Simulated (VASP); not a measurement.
# B8N7 (a cell with a defect) in VASP: a series of runs

Runs on B8N7 (a cell with a defect). Level: LDA. Tasks: single point.

All numbers are computed with VASP 6.6.1; they aren't measurements. Logs are shortened: lines on timing, memory, paths and dates and some standing lists are left out, and cuts for length are marked.

### 1 The cell of the first run

The cell holds a defect, 15 atoms: a = 4.877 Å, b = 4.877 Å, c = 5.045 Å, α = 104.99°, β = 104.99°, γ = 117.71°.

### 2 Single point, LDA

INCAR reads:

```
  ALGO = Normal
  EDIFF = 1E-7
  ENCUT = 520
  GGA = CA
  ISIF = 2
  ISMEAR = 0
  LASPH = True
  LCHARG = False
  LREAL = Auto
  LWAVE = False
  NBANDS = 42
  NELECT = 56.0
  NELM = 80
  PREC = Accurate
  SIGMA = 0.05
```

KPOINTS reads:

```
k-points
0
Gamma
  6 6 6
```

POSCAR reads:

```
B8N7
1.0
   -1.2613598139     -2.1847392842      4.1742962428
   -1.2613598139     -2.1847392842     -4.1742962428
    5.0454392554      0.0000000000      0.0000000000
B N
8 7
Direct
    0.8331929424      0.8334737243      0.1666666667
    0.8331929424      0.8334737243      0.6666666667
    0.3331929424      0.3334737243      0.1666666667
    0.3331929424      0.3334737243      0.6666666667
    0.4165262757      0.9168070576      0.8333333333
    0.4165262757      0.9168070576      0.3333333333
    0.9165262757      0.4168070576      0.8333333333
    0.9165262757      0.4168070576      0.3333333333
    0.6459737243      0.0206929424      0.6666666667
    0.1435495424      0.5182687606      0.2868183030
    0.1459737243      0.5206929424      0.6666666667
    0.2293070576      0.1040262757      0.8333333333
    0.2293070576      0.1040262757      0.3333333333
    0.7293070576      0.6040262757      0.8333333333
    0.7293070576      0.6040262757      0.3333333333
```

Potentials or basis: VASP PAW LDA potentials, release 64 (B, N).

Run with:

```sh
> cat potpaw_LDA.64/B/POTCAR potpaw_LDA.64/N/POTCAR > POTCAR
> mpirun -np 1 vasp_std > vasp.out
```

OUTCAR:

```text
EDIFF = 1E-7
   ENCUT = 520
   GGA = CA
   ISIF = 2
   ISMEAR = 0
   LASPH = True
   LREAL = Auto
   NELECT = 56.0
   NELM = 80
   PREC = Accurate

 ion  position               nearest neighbor table
   1  0.833  0.833  0.167-  13 1.55  15 1.55  14 1.55
   2  0.833  0.833  0.667-  12 1.55  14 1.55  15 1.55   9 1.56
   3  0.333  0.333  0.167-  15 1.55  13 1.55  12 1.55  10 1.68
   4  0.333  0.333  0.667-  14 1.55  12 1.55  13 1.55  11 1.56
   5  0.417  0.917  0.833-  11 1.55   9 1.55  12 1.56
   6  0.417  0.917  0.333-   9 1.55  13 1.56  10 1.67
   7  0.917  0.417  0.833-   9 1.55  11 1.55  14 1.56
   8  0.917  0.417  0.333-  10 1.10  11 1.55  15 1.56
   9  0.646  0.021  0.667-   7 1.55   5 1.55   6 1.55   2 1.56
  10  0.144  0.518  0.287-   8 1.10   6 1.67   3 1.68
  11  0.146  0.521  0.667-   5 1.55   7 1.55   8 1.55   4 1.56
  12  0.229  0.104  0.833-   2 1.55   4 1.55   3 1.55   5 1.56
  13  0.229  0.104  0.333-   1 1.55   3 1.55   4 1.55   6 1.56
  14  0.729  0.604  0.833-   4 1.55   2 1.55   1 1.55   7 1.56
  15  0.729  0.604  0.333-   3 1.55   1 1.55   2 1.55   8 1.56

  LATTYP: Found a face centered orthorhombic cell.
 ALAT       =     5.0454392554
 B/A-ratio  =     1.6546810026
 C/A-ratio  =     1.7320508075

  Lattice vectors:

 A1 = (   3.7840794415,  -2.1847392842,  -4.1742962428)
 A2 = (   2.5227196276,  -4.3694785684,   0.0000000000)
 A3 = (  -1.2613598139,  -2.1847392842,  -4.1742962428)

Analysis of symmetry for initial positions (statically):
=====================================================================
 Subroutine PRICEL returns:
 Original cell was already a primitive cell.

 Routine SETGRP: Setting up the symmetry group for a
 face centered orthorhombic supercell.

 Subroutine GETGRP returns: Found  1 space group operations
 (whereof  1 operations were pure point group operations)
 out of a pool of  8 trial point group operations.

The static configuration has the point symmetry C_1 .

Analysis of symmetry for dynamics (positions and initial velocities):
=====================================================================
 Subroutine PRICEL returns:
 Original cell was already a primitive cell.

 Routine SETGRP: Setting up the symmetry group for a
 face centered orthorhombic supercell.

 Subroutine GETGRP returns: Found  1 space group operations
 (whereof  1 operations were pure point group operations)
 out of a pool of  8 trial point group operations.

The dynamic configuration has the point symmetry C_1 .

 Subroutine INISYM returns: Found  1 space group operations
 (whereof  1 operations are pure point group operations),
 and found     1 'primitive' translations

----------------------------------------------------------------------------------------

                                     Primitive cell

  volume of cell :      92.0263

  direct lattice vectors                    reciprocal lattice vectors
    -1.261359814 -2.184739284  4.174296243     0.000000000 -0.228860260  0.119780670
    -1.261359814 -2.184739284 -4.174296243     0.000000000 -0.228860260 -0.119780670
     5.045439255  0.000000000  0.000000000     0.198198799 -0.114430130  0.000000000

  length of vectors
     4.877382848  4.877382848  5.045439255     0.258310719  0.258310719  0.228860260

  position of ions in fractional coordinates (direct lattice)
     0.833192942  0.833473724  0.166666667
     0.833192942  0.833473724  0.666666667
     0.333192942  0.333473724  0.166666667
     0.333192942  0.333473724  0.666666667
     0.416526276  0.916807058  0.833333333
     0.416526276  0.916807058  0.333333333
     0.916526276  0.416807058  0.833333333
     0.916526276  0.416807058  0.333333333
     0.645973724  0.020692942  0.666666667
     0.143549542  0.518268761  0.286818303
     0.145973724  0.520692942  0.666666667
     0.229307058  0.104026276  0.833333333
     0.229307058  0.104026276  0.333333333
     0.729307058  0.604026276  0.833333333
     0.729307058  0.604026276  0.333333333

  ion indices of the primitive-cell ions
   primitive index   ion index
                 1           1
                 2           2
                 3           3
                 4           4
                 5           5
                 6           6
                 7           7
                 8           8
                 9           9
                10          10
                11          11
                12          12
                13          13
                14          14
                15          15

----------------------------------------------------------------------------------------

 KPOINTS: k-points

Automatic generation of k-mesh.
 Grid dimensions read from file:
 generate k-points for:    6    6    6

 Generating k-lattice:

  Cartesian coordinates                     Fractional coordinates (reciprocal lattice)
     0.000000000 -0.038143377  0.019963445     0.166666667  0.000000000  0.000000000
     0.000000000 -0.038143377 -0.019963445     0.000000000  0.166666667  0.000000000
     0.033033133 -0.019071688  0.000000000    -0.000000000 -0.000000000  0.166666667

  Length of vectors
     0.043051786  0.043051786  0.038143377

  Shift w.r.t. Gamma in fractional coordinates (k-lattice)
     0.000000000  0.000000000  0.000000000

 Subroutine IBZKPT returns following result:
 ===========================================

 Found    112 irreducible k-points:

 Following reciprocal coordinates:
            Coordinates               Weight
  0.000000  0.000000  0.000000      1.000000
  0.166667 -0.000000  0.000000      2.000000
 -0.000000  0.166667 -0.166667      2.000000
  0.000000 -0.166667  0.000000      2.000000
 -0.166667  0.000000  0.166667      2.000000
  0.333333 -0.000000  0.000000      2.000000
[... 16 lines left out ...]
  0.500000 -0.166667 -0.333333      2.000000
 -0.333333  0.166667  0.000000      2.000000
 [... further k-points ...]
   k-points           NKPTS =    112   k-points in BZ     NKDIM =    112   number of bands    NBANDS=     42
   number of dos      NEDOS =    301   number of ions     NIONS =     15
   total plane-waves  NPLWV =  51840
   dimension x,y,z NGX =    36 NGY =   36 NGZ =   40
   dimension x,y,z NGXF=    72 NGYF=   72 NGZF=   80
   ions per type =               8   7
   NGX,Y,Z   is equivalent  to a cutoff of  12.27, 12.27, 13.18 a.u.
   NGXF,Y,Z  is equivalent  to a cutoff of  24.54, 24.54, 26.36 a.u.
 SYSTEM =  unknown system
   PREC   = accura    normal or accurate (medium, high low for compatibility)
   ISTART =      0    job   : 0-new  1-cont  2-samecut
   ICHARG =      2    charge: 1-file 2-atom 10-const
   ISPIN  =      1    spin polarized calculation?
   LNONCOLLINEAR =      F non collinear calculations
   LSORBIT =      F    spin-orbit coupling
   LASPH  =      T    aspherical Exc in radial PAW
   ENCUT  =  520.0 eV  38.22 Ry    6.18 a.u.   9.07  9.07  9.38*2*pi/ulx,y,z
   NELM   =     80;   NELMIN=  2; NELMDL= -5     # of ELM steps
   EDIFF  = 0.1E-06   stopping-criterion for ELM
   LREAL  =      T    real-space projection
   EDIFFG = 0.1E-05   stopping-criterion for IOM
   NSW    =      0    number of steps for IOM
   IBRION =     -1    ionic relax: 0-MD 1-quasi-New 2-CG
   NFREE  =      0    steps in history (QN), initial steepest desc. (CG)
   ISIF   =      2    stress and relaxation
   ISYM   =      2    0-nonsym 1-usesym 2-fastsym
   POTIM  = 0.5000    time-step for ionic-motion
   TEBEG  =    0.0;   TEEND  =   0.0 temperature during run
   PSTRESS=    0.0 pullay stress
   NELECT =      56.0000    total number of electrons
   NUPDOWN=      -1.0000    fix difference up-down
   EMIN   =  10.00;   EMAX   =-10.00  energy-range for DOS
   EFERMI =   0.00;   METHOD = LEGACY
   ISMEAR =     0;   SIGMA  =   0.05  broadening in eV -4-tet -1-fermi 0-gaus
   EFERMI_NEDOS =   21; number of points for ismear=-14 and -15
   IALGO  =     38    algorithm
   IMIX   =      4    mixing-type and parameters
     AMIX     =   0.40;   BMIX     =  1.00
     AMIX_MAG =   1.60;   BMIX_MAG =  1.00
  volume/ion in A,a.u.               =       6.14        41.40
  Fermi-wavevector in a.u.,A,eV,Ry     =   1.387289  2.621596 26.185368  1.924570
  Thomas-Fermi vector in A             =   2.511524
   LORBIT       =      0    0 simple, 1 ext, 2 COOP (PROOUT), +10 PAW based schemes
   GGA     = CA    functional components
   LHFCALC =     F    Hartree Fock is set to
   AEXX    =    0.0000 exact exchange contribution
   IVDW    =     0    specifies the selected vdW correction
   LEPSILON=     F    determine dielectric tensor
   LRPA    =     F    only Hartree local field effects (RPA)
 non-spin polarized calculation
 Gauss-broadening in eV      SIGMA  =   0.05
  energy-cutoff  :      520.00
  volume of cell :       92.03
 maximum number of plane-waves:      2504
   NGX = 19   NGY = 19   NGZ = 19

 number of electron      55.9999998 magnetization

 Free energy of the ion-electron system (eV)
  ---------------------------------------------------
  ext. energy  EPLUGINS =         0.00000000
  ---------------------------------------------------
  free energy    TOTEN  =      -153.64299216 eV

  energy without entropy =     -153.64041252  energy(sigma->0) =     -153.64170234

 E-fermi :   6.2078     XC(G=0): -12.5914

 val. band max:        6.2026127317   @ k =   0.5000  -0.1667  -0.3333
 cond. band min:       6.2092502327   @ k =   0.3333   0.1667  -0.1667
 fundamental gap:      0.0066375010
 Fermi energy:         6.2077607121

 k-point     1 :       0.0000    0.0000    0.0000
  band No.  band energies     occupation
      1     -13.2752      2.00000
      2     -10.1187      2.00000
      3      -9.0600      2.00000
      4      -8.5046      2.00000
      5      -8.0256      2.00000
      6      -7.8516      2.00000
[... 32 lines left out ...]
     39      15.8438      0.00000
     40      16.1297      0.00000

 k-point     2 :       0.1667   -0.0000    0.0000
  band No.  band energies     occupation
      1     -13.1327      2.00000
      2     -10.2265      2.00000
      3      -9.1185      2.00000
      4      -8.6802      2.00000
      5      -8.2996      2.00000
      6      -7.9427      2.00000
[... 32 lines left out ...]
     39      15.9195      0.00000
     40      16.5719      0.00000

 k-point     3 :      -0.0000    0.1667   -0.1667
  band No.  band energies     occupation
      1     -13.1230      2.00000
      2     -10.2580      2.00000
      3      -9.0413      2.00000
      4      -8.7784      2.00000
      5      -8.2852      2.00000
      6      -7.9555      2.00000
[... 32 lines left out ...]
     39      15.9397      0.00000
     40      16.4665      0.00000

 k-point     4 :       0.0000   -0.1667    0.0000
  band No.  band energies     occupation
      1     -13.1288      2.00000
      2     -10.2270      2.00000
      3      -9.1092      2.00000
      4      -8.6889      2.00000
      5      -8.3134      2.00000
      6      -7.9387      2.00000
[... 32 lines left out ...]
     39      15.8847      0.00000
     40      16.4617      0.00000
[... 772 lines left out ...]
     39      16.9895      0.00000
     40      17.4645      0.00000

 k-point    23 :       0.5000   -0.1667   -0.3333
  band No.  band energies     occupation
      1     -12.4918      2.00000
      2     -10.7872      2.00000
      3      -9.9780      2.00000
      4      -9.0958      2.00000
      5      -8.3798      2.00000
      6      -7.8336      2.00000
[... 32 lines left out ...]
     39      16.9886      0.00000
     40      17.3020      0.00000

 k-point    24 :      -0.3333    0.1667    0.0000
  band No.  band energies     occupation
      1     -12.8863      2.00000
      2     -10.5763      2.00000
      3      -9.3762      2.00000
      4      -8.9312      2.00000
      5      -8.1973      2.00000
      6      -7.7155      2.00000
[... 32 lines left out ...]
     39      16.3117      0.00000
     40      16.8242      0.00000

 [... further k-points ...]

 [bands above 40 left out]

------------------------ aborting loop because EDIFF is reached ----------------------------------------

  FORCE on cell =-STRESS in cart. coord.  units (eV):
  Direction    XX          YY          ZZ          XY          YZ          ZX
  --------------------------------------------------------------------------------------
  -------------------------------------------------------------------------------------
  Total      -25.4590423    -22.4789934    -32.6812477     10.7665394     -9.8091091     -4.9470092
  in kB     -443.2418738   -391.3592284   -568.9804556    187.4454289   -170.7765687    -86.1274203
  external PRESSURE =    -467.8605192 kB  Pullay stress =       0.0000000 kB

 VOLUME and BASIS-vectors are now :
 -----------------------------------------------------------------------------
  energy-cutoff  :      520.00
  volume of cell :       92.03
      direct lattice vectors                 reciprocal lattice vectors
    -1.261359814 -2.184739284  4.174296243     0.000000000 -0.228860260  0.119780670
    -1.261359814 -2.184739284 -4.174296243     0.000000000 -0.228860260 -0.119780670
     5.045439255  0.000000000  0.000000000     0.198198799 -0.114430130  0.000000000

 POSITION                                       TOTAL-FORCE (eV/Angst)
 -----------------------------------------------------------------------------------
     -1.26136     -3.64123     -0.00117        -0.113665      0.375342      3.594626
      1.26136     -3.64123     -0.00117         0.012170      0.060690      0.419533
      0.00000     -1.45649     -0.00117         1.930268     -0.179179      0.620343
      2.52272     -1.45649     -0.00117         0.095141      0.012577      0.938177
      2.52272     -2.91299     -2.08832        -1.911967      1.179580     -1.756529
     -0.00000     -2.91299     -2.08832         3.210109      1.392004     -1.673097
      2.52272     -2.91299      2.08598        -1.736249      2.140136     -2.282506
     -0.00000     -2.91299      2.08598        15.921411     15.746092    -15.612052
      2.52272     -1.45649      2.61011         0.985372     -1.986099      0.930046
      0.61233     -1.44590     -1.56419       -23.878154    -17.632995     14.291875
      2.52272     -1.45649     -1.56419         3.661944     -1.467251      1.749586
      3.78408     -0.72825      0.52296         0.979556     -0.526699     -0.028419
      1.26136     -0.72825      0.52296        -0.174345      0.863279      0.665670
      2.52272     -2.91299      0.52296         1.276744     -0.792085     -0.024048
     -0.00000     -2.91299      0.52296        -0.258335      0.814607     -1.833205
 -----------------------------------------------------------------------------------
    total drift:                               -0.000636     -0.000106      0.001956

  FREE ENERGIE OF THE ION-ELECTRON SYSTEM (eV)
  ---------------------------------------------------
  free  energy   TOTEN  =      -153.6429921573 eV

  energy  without entropy=     -153.6404125201  energy(sigma->0) =     -153.64170234
```

Run time: 15 min. Hardware: 1 thread of Intel Xeon Platinum 8259CL at 2.50GHz (Skylake/Cascade Lake), shared host; peak memory 0.36 GiB.

Results:

- Free energy: -153.6430 eV
- Largest force: 32.945 eV/Å

Forces on the atoms (eV/Å):
```
B    -0.114   0.375   3.595
B     0.012   0.061   0.420
B     1.930  -0.179   0.620
B     0.095   0.013   0.938
B    -1.912   1.180  -1.757
B     3.210   1.392  -1.673
B    -1.736   2.140  -2.283
B    15.921  15.746 -15.612
N     0.985  -1.986   0.930
N   -23.878 -17.633  14.292
N     3.662  -1.467   1.750
N     0.980  -0.527  -0.028
N    -0.174   0.863   0.666
N     1.277  -0.792  -0.024
N    -0.258   0.815  -1.833
```

Caveat: the cell carries a net charge on a neutralising background, which shifts energy and pressure; the cell differs from its parent crystal (atoms taken out, atom 10 moved -0.125 of the way to it and +0.525 Å across, host rigid); the cell is charged against a uniform background, so pressure and absolute levels hang on convention.

[end of part 1 of 2]
